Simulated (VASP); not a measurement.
# BN (P6_3/mmc) in VASP: notebook, part 2 of 2

VASP 6.6.1. The steps go on from the part before.

**4. Single point, r2SCAN**

This run uses another cell than the first one, of 9.31 Å³/atom.

POSCAR

```
BN
1.0
    2.5001126027      0.0000000000      0.0000000000
   -1.2500563014      2.1651610263      0.0000000000
    0.0000000000      0.0000000000      6.8787829106
B N
2 2
Direct
    0.3333333333      0.6666666667      0.2500000000
    0.6666666667      0.3333333333      0.7500000000
    0.3333333333      0.6666666667      0.7500000000
    0.6666666667      0.3333333333      0.2500000000
```

INCAR.step1

```
PREC = Accurate ; ENCUT = 660
ISMEAR = -1 ; SIGMA = 0.02
LREAL = F ; LASPH = T
NELM = 120 ; NBANDS = 16
GGA = PE ; ALGO = Normal
EDIFF = 1E-5 ; LWAVE = T
LCHARG = F ; GGA_COMPAT = F
```

INCAR.step2

```
PREC = Accurate ; ENCUT = 660
EDIFF = 1E-6 ; ISMEAR = -1
SIGMA = 0.02 ; LREAL = F
LASPH = T ; NELM = 120
ALGO = Normal ; ISIF = 2
LWAVE = F ; LCHARG = F
METAGGA = R2SCAN ; LMIXTAU = T
NBANDS = 16 ; ISTART = 1
GGA_COMPAT = F
```

KPOINTS

```
Automatic mesh
0
Gamma
  12 12 4
```

Potentials or basis: VASP PAW PBE potentials, release 64 (B, N).

The run is started by

```
$ cat potpaw_PBE.64/B/POTCAR potpaw_PBE.64/N/POTCAR > POTCAR
$ cp INCAR.step1 INCAR
$ mpirun -np 1 vasp_std > vasp.out
$ cp INCAR.step2 INCAR
$ mpirun -np 1 vasp_std > vasp.out
```

OUTCAR:

```text
PREC = Accurate
   ENCUT = 660
   EDIFF = 1E-6
   ISMEAR = -1
   LREAL = F
   LASPH = T
   NELM = 120
   ISIF = 2
   METAGGA = R2SCAN
   ISTART = 1

 ion  position               nearest neighbor table
   1  0.333  0.667  0.250-   4 1.44   4 1.44   4 1.44
   2  0.667  0.333  0.750-   3 1.44   3 1.44   3 1.44
   3  0.333  0.667  0.750-   2 1.44   2 1.44   2 1.44
   4  0.667  0.333  0.250-   1 1.44   1 1.44   1 1.44

  LATTYP: Found a hexagonal cell.
 ALAT       =     2.5001126027
 C/A-ratio  =     2.7513892387

  Lattice vectors:

 A1 = (   2.5001126027,   0.0000000000,   0.0000000000)
 A2 = (  -1.2500563014,   2.1651610263,   0.0000000000)
 A3 = (   0.0000000000,   0.0000000000,   6.8787829106)

Analysis of symmetry for initial positions (statically):
=====================================================================
 Subroutine PRICEL returns:
 Original cell was already a primitive cell.

 Routine SETGRP: Setting up the symmetry group for a
 hexagonal supercell.

 Subroutine GETGRP returns: Found 24 space group operations
 (whereof 12 operations were pure point group operations)
 out of a pool of 24 trial point group operations.

The static configuration has the point symmetry D_3d.
 The point group associated with its full space group is D_6h.

Analysis of symmetry for dynamics (positions and initial velocities):
=====================================================================
 Subroutine PRICEL returns:
 Original cell was already a primitive cell.

 Routine SETGRP: Setting up the symmetry group for a
 hexagonal supercell.

 Subroutine GETGRP returns: Found 24 space group operations
 (whereof 12 operations were pure point group operations)
 out of a pool of 24 trial point group operations.

The dynamic configuration has the point symmetry D_3d.
 The point group associated with its full space group is D_6h.

 Subroutine INISYM returns: Found 24 space group operations
 (whereof 12 operations are pure point group operations),
 and found     1 'primitive' translations

----------------------------------------------------------------------------------------

                                     Primitive cell

  volume of cell :      37.2359

  direct lattice vectors                    reciprocal lattice vectors
     2.500112603  0.000000000  0.000000000     0.399981984  0.230929706  0.000000000
    -1.250056301  2.165161026  0.000000000     0.000000000  0.461859413  0.000000000
     0.000000000  0.000000000  6.878782911     0.000000000  0.000000000  0.145374554

  length of vectors
     2.500112603  2.500112603  6.878782911     0.461859413  0.461859413  0.145374554

  position of ions in fractional coordinates (direct lattice)
     0.333333333  0.666666667  0.250000000
     0.666666667  0.333333333  0.750000000
     0.333333333  0.666666667  0.750000000
     0.666666667  0.333333333  0.250000000

  ion indices of the primitive-cell ions
   primitive index   ion index
                 1           1
                 2           2
                 3           3
                 4           4

----------------------------------------------------------------------------------------

 KPOINTS: Automatic mesh

Automatic generation of k-mesh.
[... 24 lines left out ...]
  0.083333 -0.000000  0.000000      6.000000
  0.166667 -0.000000  0.000000      6.000000
  0.250000  0.000000  0.000000      6.000000
  0.333333  0.000000  0.000000      6.000000
  0.416667  0.000000  0.000000      6.000000
[... 16 lines left out ...]
  0.250000  0.000000  0.250000     12.000000
  0.333333  0.000000  0.250000     12.000000
 [... further k-points ...]
   k-points           NKPTS =     57   k-points in BZ     NKDIM =     57   number of bands    NBANDS=     16
   number of dos      NEDOS =    301   number of ions     NIONS =      4
   total plane-waves  NPLWV =  34560
   dimension x,y,z NGX =    24 NGY =   24 NGZ =   60
   dimension x,y,z NGXF=    48 NGYF=   48 NGZF=  120
   ions per type =               2   2
   NGX,Y,Z   is equivalent  to a cutoff of  15.96, 15.96, 14.50 a.u.
   NGXF,Y,Z  is equivalent  to a cutoff of  31.92, 31.92, 29.00 a.u.
 SYSTEM =  unknown system
   PREC   = accura    normal or accurate (medium, high low for compatibility)
   ISTART =      1    job   : 0-new  1-cont  2-samecut
   ICHARG =      0    charge: 1-file 2-atom 10-const
   ISPIN  =      1    spin polarized calculation?
   LNONCOLLINEAR =      F non collinear calculations
   LSORBIT =      F    spin-orbit coupling
   LASPH  =      T    aspherical Exc in radial PAW
   ENCUT  =  660.0 eV  48.51 Ry    6.96 a.u.   5.24  5.24 14.41*2*pi/ulx,y,z
   NELM   =    120;   NELMIN=  2; NELMDL=  0     # of ELM steps
   EDIFF  = 0.1E-05   stopping-criterion for ELM
   LREAL  =      F    real-space projection
   EDIFFG = 0.1E-04   stopping-criterion for IOM
   NSW    =      0    number of steps for IOM
   IBRION =     -1    ionic relax: 0-MD 1-quasi-New 2-CG
   NFREE  =      0    steps in history (QN), initial steepest desc. (CG)
   ISIF   =      2    stress and relaxation
   ISYM   =      2    0-nonsym 1-usesym 2-fastsym
   POTIM  = 0.5000    time-step for ionic-motion
   TEBEG  =    0.0;   TEEND  =   0.0 temperature during run
   PSTRESS=    0.0 pullay stress
   NELECT =      16.0000    total number of electrons
   NUPDOWN=      -1.0000    fix difference up-down
   EMIN   =  10.00;   EMAX   =-10.00  energy-range for DOS
   EFERMI =   0.00;   METHOD = LEGACY
   ISMEAR =    -1;   SIGMA  =   0.02  broadening in eV -4-tet -1-fermi 0-gaus
   EFERMI_NEDOS =   21; number of points for ismear=-14 and -15
   IALGO  =     38    algorithm
   IMIX   =      4    mixing-type and parameters
     AMIX     =   0.40;   BMIX     =  1.00
     AMIX_MAG =   1.60;   BMIX_MAG =  1.00
  volume/ion in A,a.u.               =       9.31        62.82
  Fermi-wavevector in a.u.,A,eV,Ry     =   1.235362  2.334496 20.764126  1.526120
  Thomas-Fermi vector in A             =   2.370015
   LORBIT       =      0    0 simple, 1 ext, 2 COOP (PROOUT), +10 PAW based schemes
   METAGGA = R2SCAN    functional components
   LHFCALC =     F    Hartree Fock is set to
   AEXX    =    0.0000 exact exchange contribution
   IVDW    =     0    specifies the selected vdW correction
   LEPSILON=     F    determine dielectric tensor
   LRPA    =     F    only Hartree local field effects (RPA)
 non-spin polarized calculation
  energy-cutoff  :      660.00
  volume of cell :       37.24
 maximum number of plane-waves:      1452
 NGX is ok and might be reduce to    24

 number of electron      16.0000000 magnetization

 Free energy of the ion-electron system (eV)
  ---------------------------------------------------
  ext. energy  EPLUGINS =         0.00000000
  ---------------------------------------------------
  free energy    TOTEN  =       -38.60083732 eV

  energy without entropy =      -38.60083732  energy(sigma->0) =      -38.60083732

 E-fermi :   2.2636     XC(G=0): -10.5100

 val. band max:        1.7518227036   @ k =   0.3333   0.3333   0.5000
 cond. band min:       6.6804327397   @ k =   0.5000   0.0000   0.0000
 fundamental gap:      4.9286100361
 Fermi energy:         2.2635906193

 k-point     1 :       0.0000    0.0000    0.0000
  band No.  band energies     occupation
      1     -17.0387      2.00000
      2     -16.8184      2.00000
      3      -4.5012      2.00000
      4      -2.6615      2.00000
      5       0.4030      2.00000
      6       0.4030      2.00000
[... 433 lines left out ...]
      3      -5.4297      2.00000
      4      -5.3880      2.00000
      5      -1.9519      2.00000
      6      -1.9196      2.00000
[... 8 lines left out ...]
     15      19.4217      0.00000
     16      21.4733      0.00000

 [... further k-points ...]

------------------------ aborting loop because EDIFF is reached ----------------------------------------

  FORCE on cell =-STRESS in cart. coord.  units (eV):
  Direction    XX          YY          ZZ          XY          YZ          ZX
  --------------------------------------------------------------------------------------
  -------------------------------------------------------------------------------------
  Total        0.2427688      0.2427688     -0.0344319     -0.0000000      0.0000000      0.0000000
  in kB       10.4458075     10.4458075     -1.4815293     -0.0000000      0.0000000      0.0000000
  external PRESSURE =       6.4700286 kB  Pullay stress =       0.0000000 kB

 VOLUME and BASIS-vectors are now :
 -----------------------------------------------------------------------------
  energy-cutoff  :      660.00
  volume of cell :       37.24
      direct lattice vectors                 reciprocal lattice vectors
     2.500112603  0.000000000  0.000000000     0.399981984  0.230929706  0.000000000
    -1.250056301  2.165161026  0.000000000     0.000000000  0.461859413  0.000000000
     0.000000000  0.000000000  6.878782911     0.000000000  0.000000000  0.145374554

 POSITION                                       TOTAL-FORCE (eV/Angst)
 -----------------------------------------------------------------------------------
     -0.00000      1.44344      1.71970        -0.000000      0.000000      0.000000
      1.25006      0.72172      5.15909         0.000000     -0.000000      0.000000
     -0.00000      1.44344      5.15909         0.000000     -0.000000      0.000000
      1.25006      0.72172      1.71970         0.000000     -0.000000      0.000000
 -----------------------------------------------------------------------------------
    total drift:                               -0.000000      0.000000      0.000000

  FREE ENERGIE OF THE ION-ELECTRON SYSTEM (eV)
  ---------------------------------------------------
  free  energy   TOTEN  =       -38.6008373207 eV

  energy  without entropy=      -38.6008373207  energy(sigma->0) =      -38.60083732
```

It took 2.2 min on 1 thread of Intel Xeon 8259CL, shared host; peak memory 0.2 GiB.

Results:

```yaml
Free_energy: -38.6008 eV
Pressure: 0.6 GPa
Band_gap_on_the_k_mesh: 4.93 eV (least direct gap 5.37 eV)
```

Stress tensor (GPa, compression positive):
```
 1.04  0.00  0.00
 0.00  1.04  0.00
 0.00  0.00 -0.15
```

Caveat: the PAW data sets were made with another functional, which shifts forces and pressure a little.

**5. Single point, r2SCAN**

This run uses another cell than the first one, of 9.31 Å³/atom.

POSCAR

```
BN
1.0
    2.5001126000      0.0000000000      0.0000000000
   -1.2500563000      2.1651610300      0.0000000000
    0.0000000000      0.0000000000      6.8787829100
B N
2 2
Direct
    0.3333333300      0.6666666700      0.2500000000
    0.6666666700      0.3333333300      0.7500000000
    0.3333333300      0.6666666700      0.7500000000
    0.6666666700      0.3333333300      0.2500000000
```

INCAR.step1

```
SYSTEM = BN
  PREC = Accurate
  ENCUT = 660
  ISMEAR = -1
  SIGMA = 0.02
  LREAL = .FALSE.
  LASPH = .TRUE.
  NELM = 120
  NBANDS = 16
  GGA = PE
  ALGO = Normal
  EDIFF = 1E-5
  LWAVE = .TRUE.
  LCHARG = .FALSE.
  GGA_COMPAT = .FALSE.
```

INCAR.step2

```
SYSTEM = BN
  PREC = Accurate
  ENCUT = 660
  EDIFF = 1E-6
  ISMEAR = -1
  SIGMA = 0.02
  LREAL = .FALSE.
  LASPH = .TRUE.
  NELM = 120
  ALGO = Normal
  ISIF = 2
  LWAVE = .FALSE.
  LCHARG = .TRUE.
  METAGGA = R2SCAN
  LMIXTAU = .TRUE.
  LELF = .TRUE.
  LVHAR = .TRUE.
  NBANDS = 16
  ISTART = 1
  GGA_COMPAT = .FALSE.
```

KPOINTS

```
regular mesh
0
G
  12 12 4
  0 0 0
```

The run is started by

```
$ cat potpaw_PBE.64/B/POTCAR potpaw_PBE.64/N/POTCAR > POTCAR
$ cp INCAR.step1 INCAR
$ mpirun -np 1 vasp_std > vasp.out
$ cp INCAR.step2 INCAR
$ mpirun -np 1 vasp_std > vasp.out
```

Wall time 2.2 min (1 thread of Intel Xeon 8259CL, shared host); peak memory 0.2 GiB.

The run converged. Its results:

```
Free energy            : -38.6008 eV
Pressure               : 0.6 GPa
Band gap on the k mesh : 4.93 eV (least direct gap 5.37 eV)
```

Stress tensor (GPa, compression positive):
```
 1.04  0.00  0.00
 0.00  1.04  0.00
 0.00  0.00 -0.15
```

Levels at points of the mesh, in eV from the valence-band top:
```tsv
k point	band 4	band 5	band 6	band 7	band 8	band 9	band 10	band 11	band 12	band 13
(0.00, 0.00, 0.00)	-4.41	-1.35	-1.35	-1.32	-1.32	5.39	10.60	12.35	12.35	12.45
(0.50, 0.00, 0.00)	-9.22	-4.29	-4.24	-1.35	-0.51	4.93	6.19	10.22	10.74	13.13
(0.00, 0.00, 0.50)	-5.43	-1.34	-1.34	-1.34	-1.34	7.69	7.69	12.40	12.40	12.40
(0.50, 0.00, 0.50)	-9.25	-4.27	-4.27	-0.92	-0.92	5.36	5.36	10.66	10.66	14.12
```

Caveat: the PAW data sets were made with another functional, which shifts forces and pressure a little. A k mesh can miss the band edges.

**6. Overview**

```csv
cell,gap on the mesh (eV),pressure (GPa)
"a = 2.466, b = 2.466, c = 6.786 Å, angles 90.0, 90.0, 120.0°, 4 atoms",4.98,11.3
"a = 2.483, b = 2.483, c = 6.833 Å, angles 90.0, 90.0, 120.0°, 4 atoms",4.95,5.7
"a = 2.500, b = 2.500, c = 6.879 Å, angles 90.0, 90.0, 120.0°, 4 atoms",4.93,0.6
```

Alike in all rows: task single point; level r2SCAN; potentials or basis VASP PAW PBE potentials, release 64 (B, N); no spin polarisation; k mesh 12 × 12 × 4; cutoff (eV) 660; smearing fermi-dirac 0.02 eV.

Caveats: the PAW data sets were made with another functional, which shifts forces and pressure a little; the stress differs along the axes, from 0 to 17 GPa (at least some runs); the stress differs along the axes, from 0 to 9 GPa (at least some runs).

Absolute energies hang on the potentials; compare differences alone.
